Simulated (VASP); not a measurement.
## CsBr: single point with PBE

The system is CsBr.

```
Cs Br
1.0
     0.00000    3.41044    3.41044
     3.41044    0.00000    3.41044
     3.41044    3.41044    0.00000
Cs Br
1 1
Direct
  0.00000 0.00000 0.00000
  0.50000 0.50000 0.50000
```

```yaml
Program: VASP 6.6.1
Task: single point
Functional: PBE
Potentials_or_basis: VASP PAW PBE potentials, release 64 (Cs_sv, Br)
Cutoff: 400 eV
k_mesh: 7 × 7 × 7
Occupations: fermi-dirac, width 0.1 eV
Spin: no spin polarisation
Dipole_correction: no
k_mesh_for_the_DOS: 11 × 11 × 11
Occupations_for_the_DOS: tetrahedron
Further_INCAR_settings: ALGO = Normal; EDIFF = 1e-06
```

```json
{
 "Valence electrons inside the program's atomic spheres": "Cs 6.61; Br 4.93"
}
```

Levels at points of the mesh, in eV from the valence-band top:
| k point | band 6 | band 7 | band 8 | band 9 | band 10 | band 11 |
| --- | --- | --- | --- | --- | --- | --- |
| (0.00, 0.00, 0.00) | -0.07 | -0.07 | -0.07 | 4.84 | 6.41 | 6.41 |

It took 27 s on 1 thread of Intel(R) Xeon(R) Platinum 8375C CPU @ 2.90GHz (Ice Lake) (shared host), peak memory 0.18 GiB.

Caveat: spin-orbit coupling is left out, which moves the levels of the heavy elements.
